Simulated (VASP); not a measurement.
The system is Li2ZnO2.

```
Li Zn O
1.0
    -3.09516    0.02473   -0.04051
    -0.06638    0.05706   -5.23841
     0.04283   -5.41690    0.06031
Li Zn O
4 2 4
Cartesian
  -1.6839 -4.4849 -1.7486
  -3.0321 -1.6200 -1.7334
  -2.9041 -3.5519 -3.2774
  -1.5058 -1.0377 -3.1531
  -2.9833 -5.3591 -0.1210
  -1.4231 -2.5429 -0.1552
  -1.7101 -4.4890 -4.1499
  -3.1584 -1.7445 -4.0885
  -3.0694 -3.5403 -1.2013
  -1.7735 -1.0090 -1.2972
```

```yaml
Program: VASP 6.6.1
Task: relaxation of cell and atoms
Functional: PBE
Potentials_or_basis: VASP PAW PBE potentials, release 64 (Li_sv, Zn, O)
Cutoff: 600 eV
k_mesh: 4 × 4 × 4
Occupations: gaussian, width 0.1 eV
Spin: no spin polarisation
```

At the start: pressure 13.9 GPa; volume 8.78 Å³/atom.

Where does the relaxation end?

Over 14 steps the energy falls by 248.9 meV/atom and the volume is 8.97 Å³/atom (+2.1 %); space group P1 (No. 1, to 0.1 Å) before, P-3m1 (No. 164, to 0.1 Å).

The path:
| step | energy change (eV) | largest force (eV/Å) | pressure (GPa) | volume (Å³) |
| --- | --- | --- | --- | --- |
| 1 | 0.0000 | 6.3514 | 13.88 | 87.80 |
| 2 | -1.8448 | 1.1504 | -5.63 | 97.77 |
| 3 | -1.8797 | 1.2338 | -2.97 | 95.18 |
| 4 | -1.8871 | 1.1863 | -3.86 | 95.98 |
| 5 | -2.1801 | 0.8138 | -2.42 | 93.56 |
| 6 | -2.3012 | 0.8640 | 0.62 | 90.44 |
| 7 | -2.3039 | 0.7326 | 0.14 | 90.86 |
| 8 | -2.4075 | 0.4020 | 0.03 | 90.32 |
| 9 | -2.4428 | 0.4335 | 0.25 | 89.74 |
| 10 | -2.4753 | 0.1865 | -0.04 | 89.82 |
| 11 | -2.4819 | 0.1744 | -0.17 | 89.88 |
| 12 | -2.4877 | 0.0601 | 0.02 | 89.68 |
| 13 | -2.4882 | 0.0775 | 0.06 | 89.61 |
| 14 | -2.4892 | 0.0245 | -0.04 | 89.65 |

Final structure:
```
Li Zn O
1.0
    -3.16521   -0.01891   -0.01699
    -0.02938   -0.00082   -5.17240
    -0.03216   -5.47638    0.00041
Li Zn O
4 2 4
Direct
  0.50024 0.35968 0.83387
  0.00058 0.35988 0.33274
  0.99867 0.63966 0.66659
  0.50132 0.64066 0.16716
  0.00112 0.99947 0.99962
  0.49733 0.00024 0.49994
  0.49426 0.75853 0.83318
  0.99628 0.75909 0.33334
  0.00458 0.24151 0.66676
  0.50562 0.24127 0.16679
```

Caveat: the k points lie up to 0.50 Å⁻¹ apart in the final cell; the cutoff is under 1.25 times the usual one of these potentials, so pressure, stress and relaxed cells hold a basis-set (Pulay) error.

Timing: the PBE cell relaxation behind this (10 atoms in its input) needed 15 min of wall time on one MPI rank of Intel Xeon 6975P-C (Granite Rapids). Launch command: `mpirun -np 1 vasp_std > vasp.out`. The host was shared with other jobs.
